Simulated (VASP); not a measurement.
# La3YO2 (P6/mmm) in VASP: single point with PBE

Aim: the single point of La3YO2 with PBE.

All numbers are computed with VASP 6.6.1; they aren't measurements. Logs are shortened: lines on timing, memory, paths and dates and some standing lists are left out, and cuts for length are marked.

## Step 1: The cell of the first run

It takes space group P6/mmm (No. 191, hexagonal). The conventional cell has a = 7.117 Å, b = 7.117 Å, c = 3.170 Å, α = 90.00°, β = 90.00°, γ = 120.00°. Within 3.4 Å of La (site symmetry mmm) lie 4 O at 2.59 Å and 2 La at 3.17 Å. Within 4.2 Å of Y (site symmetry 6/mmm) lie 2 Y at 3.17 Å and 6 La at 3.56 Å. O (site symmetry -6m2) has 6 La at 2.59 Å and 2 O at 3.17 Å within 3.4 Å.

The cell was generated, and may not be a known phase.

## Step 2: Single point, PBE

Contents of INCAR:

```
SYSTEM = La3YO2
PREC = Accurate
ENCUT = 600
EDIFF = 1E-6
ISMEAR = 0
SIGMA = 0.2
LREAL = .FALSE.
LASPH = .TRUE.
NELM = 200
ALGO = Normal
ISIF = 2
LWAVE = .FALSE.
LCHARG = .FALSE.
GGA = PE
NBANDS = 37
GGA_COMPAT = .FALSE.
LMAXMIX = 6
```

Contents of KPOINTS:

```
Automatic mesh
0
G
  3 3 3
  0 0 0
```

Contents of POSCAR:

```
La3YO2
1.0
    7.1173099771      0.0000000000      0.0000000000
   -3.5586549885      6.1637712467      0.0000000000
    0.0000000000      0.0000000000      3.1695771065
La Y O
3 1 2
Direct
    0.5000000000      0.0000000000      0.5000000000
    0.0000000000      0.5000000000      0.5000000000
    0.5000000000      0.5000000000      0.5000000000
    0.0000000000      0.0000000000      0.5000000000
    0.3333333333      0.6666666667     -0.0000000398
    0.6666666667      0.3333333333      1.0000000398
```

Potentials or basis: VASP PAW PBE potentials, release 64 (La, Y_sv, O).

The run is started by

```sh
cat potpaw_PBE.64/La/POTCAR potpaw_PBE.64/Y_sv/POTCAR potpaw_PBE.64/O/POTCAR > POTCAR
mpirun -np 1 vasp_std > vasp.out
```

OUTCAR:

```text
SYSTEM = La3YO2
   PREC = Accurate
   ENCUT = 600
   EDIFF = 1E-6
   ISMEAR = 0
   LREAL = .FALSE.
   LASPH = .TRUE.
   NELM = 200
   ISIF = 2
   GGA = PE

 ion  position               nearest neighbor table
   1  0.500  0.000  0.500-   5 2.59   6 2.59   6 2.59   5 2.59   3 3.56   3 3.56   2 3.56   2 3.56
                             4 3.56   4 3.56
   2  0.000  0.500  0.500-   5 2.59   6 2.59   6 2.59   5 2.59   4 3.56   4 3.56   1 3.56   1 3.56
                             3 3.56   3 3.56
   3  0.500  0.500  0.500-   5 2.59   6 2.59   6 2.59   5 2.59   1 3.56   1 3.56   4 3.56   4 3.56
                             2 3.56   2 3.56
   4  0.000  0.000  0.500-   2 3.56   2 3.56   3 3.56   3 3.56   1 3.56   1 3.56
   5  0.333  0.667  1.000-   1 2.59   2 2.59   3 2.59   1 2.59   2 2.59   3 2.59
   6  0.667  0.333  0.000-   1 2.59   2 2.59   3 2.59   1 2.59   2 2.59   3 2.59

  LATTYP: Found a hexagonal cell.
 ALAT       =     7.1173099771
 C/A-ratio  =     0.4453335764

  Lattice vectors:

 A1 = (   7.1173099771,   0.0000000000,   0.0000000000)
 A2 = (  -3.5586549885,   6.1637712467,   0.0000000000)
 A3 = (   0.0000000000,   0.0000000000,   3.1695771065)

Analysis of symmetry for initial positions (statically):
=====================================================================
 Subroutine PRICEL returns:
 Original cell was already a primitive cell.

 Routine SETGRP: Setting up the symmetry group for a
 hexagonal supercell.

 Subroutine GETGRP returns: Found 24 space group operations
 (whereof 24 operations were pure point group operations)
 out of a pool of 24 trial point group operations.

The static configuration has the point symmetry D_6h.

Analysis of symmetry for dynamics (positions and initial velocities):
=====================================================================
 Subroutine PRICEL returns:
 Original cell was already a primitive cell.

 Routine SETGRP: Setting up the symmetry group for a
 hexagonal supercell.

 Subroutine GETGRP returns: Found 24 space group operations
 (whereof 24 operations were pure point group operations)
 out of a pool of 24 trial point group operations.

The dynamic configuration has the point symmetry D_6h.

 Subroutine INISYM returns: Found 24 space group operations
 (whereof 24 operations are pure point group operations),
 and found     1 'primitive' translations

----------------------------------------------------------------------------------------

                                     Primitive cell

  volume of cell :     139.0477

  direct lattice vectors                    reciprocal lattice vectors
     7.117309977  0.000000000  0.000000000     0.140502522  0.081119169  0.000000000
    -3.558654988  6.163771247  0.000000000     0.000000000  0.162238338  0.000000000
     0.000000000  0.000000000  3.169577106     0.000000000  0.000000000  0.315499502

  length of vectors
     7.117309977  7.117309977  3.169577106     0.162238338  0.162238338  0.315499502

  position of ions in fractional coordinates (direct lattice)
     0.500000000  0.000000000  0.500000000
     0.000000000  0.500000000  0.500000000
     0.500000000  0.500000000  0.500000000
     0.000000000  0.000000000  0.500000000
     0.333333333  0.666666667  0.999999960
     0.666666667  0.333333333  0.000000040

  ion indices of the primitive-cell ions
   primitive index   ion index
                 1           1
                 2           2
                 3           3
                 4           4
                 5           5
                 6           6

----------------------------------------------------------------------------------------

 KPOINTS: Automatic mesh

Automatic generation of k-mesh.
 Grid dimensions read from file:
 generate k-points for:    3    3    3

 Generating k-lattice:

  Cartesian coordinates                     Fractional coordinates (reciprocal lattice)
     0.046834174  0.027039723  0.000000000     0.333333333  0.000000000  0.000000000
     0.000000000  0.054079446  0.000000000     0.000000000  0.333333333  0.000000000
     0.000000000  0.000000000  0.105166501     0.000000000  0.000000000  0.333333333

  Length of vectors
     0.054079446  0.054079446  0.105166501

  Shift w.r.t. Gamma in fractional coordinates (k-lattice)
     0.000000000  0.000000000  0.000000000

 Subroutine IBZKPT returns following result:
 ===========================================

 Found      6 irreducible k-points:

 Following reciprocal coordinates:
            Coordinates               Weight
  0.000000  0.000000  0.000000      1.000000
  0.333333  0.000000  0.000000      6.000000
  0.333333  0.333333  0.000000      2.000000
  0.000000  0.000000  0.333333      2.000000
  0.333333  0.000000  0.333333     12.000000
  0.333333  0.333333  0.333333      4.000000
   k-points           NKPTS =      6   k-points in BZ     NKDIM =      6   number of bands    NBANDS=     37
   number of dos      NEDOS =    301   number of ions     NIONS =      6
   total plane-waves  NPLWV = 100800
   dimension x,y,z NGX =    60 NGY =   60 NGZ =   28
   dimension x,y,z NGXF=   120 NGYF=  120 NGZF=   56
   ions per type =               3   1   2
   NGX,Y,Z   is equivalent  to a cutoff of  14.01, 14.01, 14.69 a.u.
   NGXF,Y,Z  is equivalent  to a cutoff of  28.03, 28.03, 29.37 a.u.
 SYSTEM =  La3YO2
   PREC   = accura    normal or accurate (medium, high low for compatibility)
   ISTART =      0    job   : 0-new  1-cont  2-samecut
   ICHARG =      2    charge: 1-file 2-atom 10-const
   ISPIN  =      1    spin polarized calculation?
   LNONCOLLINEAR =      F non collinear calculations
   LSORBIT =      F    spin-orbit coupling
   LASPH  =      T    aspherical Exc in radial PAW
   ENCUT  =  600.0 eV  44.10 Ry    6.64 a.u.  14.22 14.22  6.33*2*pi/ulx,y,z
   NELM   =    200;   NELMIN=  2; NELMDL= -5     # of ELM steps
   EDIFF  = 0.1E-05   stopping-criterion for ELM
   LREAL  =      F    real-space projection
   EDIFFG = 0.1E-04   stopping-criterion for IOM
   NSW    =      0    number of steps for IOM
   IBRION =     -1    ionic relax: 0-MD 1-quasi-New 2-CG
   NFREE  =      0    steps in history (QN), initial steepest desc. (CG)
   ISIF   =      2    stress and relaxation
   ISYM   =      2    0-nonsym 1-usesym 2-fastsym
   POTIM  = 0.5000    time-step for ionic-motion
   TEBEG  =    0.0;   TEEND  =   0.0 temperature during run
   PSTRESS=    0.0 pullay stress
   NELECT =      56.0000    total number of electrons
   NUPDOWN=      -1.0000    fix difference up-down
   EMIN   =  10.00;   EMAX   =-10.00  energy-range for DOS
   EFERMI =   0.00;   METHOD = LEGACY
   ISMEAR =     0;   SIGMA  =   0.20  broadening in eV -4-tet -1-fermi 0-gaus
   EFERMI_NEDOS =   21; number of points for ismear=-14 and -15
   IALGO  =     38    algorithm
   IMIX   =      4    mixing-type and parameters
     AMIX     =   0.40;   BMIX     =  1.00
     AMIX_MAG =   1.60;   BMIX_MAG =  1.00
  volume/ion in A,a.u.               =      23.17       156.39
  Fermi-wavevector in a.u.,A,eV,Ry     =   1.208972  2.284626 19.886459  1.461613
  Thomas-Fermi vector in A             =   2.344564
   LORBIT       =      0    0 simple, 1 ext, 2 COOP (PROOUT), +10 PAW based schemes
   GGA     = PE    functional components
   LHFCALC =     F    Hartree Fock is set to
   AEXX    =    0.0000 exact exchange contribution
   IVDW    =     0    specifies the selected vdW correction
   LEPSILON=     F    determine dielectric tensor
   LRPA    =     F    only Hartree local field effects (RPA)
 non-spin polarized calculation
 Gauss-broadening in eV      SIGMA  =   0.20
  energy-cutoff  :      600.00
  volume of cell :      139.05
 maximum number of plane-waves:      4699
 NGX is ok and might be reduce to    60

 number of electron      55.9999995 magnetization

 Free energy of the ion-electron system (eV)
  ---------------------------------------------------
  ext. energy  EPLUGINS =         0.00000000
  ---------------------------------------------------
  free energy    TOTEN  =       -41.16131700 eV

  energy without entropy =      -41.07936890  energy(sigma->0) =      -41.12034295

 E-fermi :   7.6916     XC(G=0): -10.2177

 val. band max:        7.4705233561   @ k =   0.3333   0.0000   0.0000
 cond. band min:       7.7288862939   @ k =   0.3333   0.0000   0.3333
 fundamental gap:      0.2583629379
 Fermi energy:         7.6916084777

 k-point     1 :       0.0000    0.0000    0.0000
  band No.  band energies     occupation
      1     -34.8532      2.00000
      2     -25.1787      2.00000
      3     -24.9631      2.00000
      4     -24.9631      2.00000
      5     -14.9232      2.00000
      6     -14.9232      2.00000
[... 29 lines left out ...]
     36       9.6855      0.00000
     37       9.7077      0.00000

 k-point     2 :       0.3333    0.0000    0.0000
  band No.  band energies     occupation
      1     -34.8532      2.00000
      2     -25.1350      2.00000
      3     -25.0103      2.00000
      4     -24.9633      2.00000
      5     -14.9189      2.00000
      6     -14.9114      2.00000
[... 29 lines left out ...]
     36       9.5554      0.00000
     37       9.6191      0.00000

 k-point     3 :       0.3333    0.3333    0.0000
  band No.  band energies     occupation
      1     -34.8532      2.00000
      2     -25.0737      2.00000
      3     -25.0737      2.00000
      4     -24.9632      2.00000
      5     -14.9111      2.00000
      6     -14.9111      2.00000
[... 29 lines left out ...]
     36       9.5893      0.00000
     37       9.6078      0.00000

 k-point     4 :       0.0000    0.0000    0.3333
  band No.  band energies     occupation
      1     -34.7860      2.00000
      2     -24.8745      2.00000
      3     -24.6855      2.00000
      4     -24.6855      2.00000
      5     -15.0166      2.00000
      6     -14.8427      2.00000
[... 29 lines left out ...]
     36       9.8033      0.00000
     37       9.8731      0.00000

 k-point     5 :       0.3333    0.0000    0.3333
  band No.  band energies     occupation
      1     -34.7860      2.00000
      2     -24.8360      2.00000
      3     -24.7267      2.00000
      4     -24.6858      2.00000
      5     -15.0164      2.00000
      6     -14.8391      2.00000
[... 29 lines left out ...]
     36       9.6752      0.00000
     37       9.8155      0.00000

 k-point     6 :       0.3333    0.3333    0.3333
  band No.  band energies     occupation
      1     -34.7860      2.00000
      2     -24.7822      2.00000
      3     -24.7822      2.00000
      4     -24.6856      2.00000
      5     -15.0163      2.00000
      6     -14.8325      2.00000
[... 29 lines left out ...]
     36       9.6754      0.00000
     37       9.7375      0.00000

------------------------ aborting loop because EDIFF is reached ----------------------------------------

  FORCE on cell =-STRESS in cart. coord.  units (eV):
  Direction    XX          YY          ZZ          XY          YZ          ZX
  --------------------------------------------------------------------------------------
  -------------------------------------------------------------------------------------
  Total       -0.6000067     -0.6000067     -0.1556485     -0.0000000     -0.0000000      0.0000000
  in kB       -6.9135796     -6.9135796     -1.7934610     -0.0000000     -0.0000000      0.0000000
  external PRESSURE =      -5.2068734 kB  Pullay stress =       0.0000000 kB

 VOLUME and BASIS-vectors are now :
 -----------------------------------------------------------------------------
  energy-cutoff  :      600.00
  volume of cell :      139.05
      direct lattice vectors                 reciprocal lattice vectors
     7.117309977  0.000000000  0.000000000     0.140502522  0.081119169  0.000000000
    -3.558654988  6.163771247  0.000000000     0.000000000  0.162238338  0.000000000
     0.000000000  0.000000000  3.169577106     0.000000000  0.000000000  0.315499502

 POSITION                                       TOTAL-FORCE (eV/Angst)
 -----------------------------------------------------------------------------------
      3.55865      0.00000      1.58479         0.000000     -0.000000      0.000000
     -1.77933      3.08189      1.58479         0.000000     -0.000000      0.000000
      1.77933      3.08189      1.58479         0.000000     -0.000000      0.000000
      0.00000      0.00000      1.58479         0.000000     -0.000000      0.000000
     -0.00000      4.10918      3.16958         0.000000     -0.000000      0.000000
      3.55865      2.05459      0.00000        -0.000000      0.000000      0.000000
 -----------------------------------------------------------------------------------
    total drift:                                0.000000      0.000000     -0.000000

  FREE ENERGIE OF THE ION-ELECTRON SYSTEM (eV)
  ---------------------------------------------------
  free  energy   TOTEN  =       -41.1613170026 eV

  energy  without entropy=      -41.0793688989  energy(sigma->0) =      -41.12034295
```

Wall time 84 s (1 thread of Intel Xeon (Emerald Rapids), shared host); peak memory 0.34 GiB.

Results:

```
Free energy            : -41.1613 eV
Pressure               : -0.5 GPa
Band gap on the k mesh : zero (bands 28 and 29 overlap by 1.10 eV)
```

Caveat: the k points lie up to 0.66 Å⁻¹ apart, too coarse for converged energies and pressures of a metal; spin-orbit coupling is left out, which moves the levels of the heavy elements.

The gap in the log of VASP goes by the Fermi energy; the results here count the filled bands.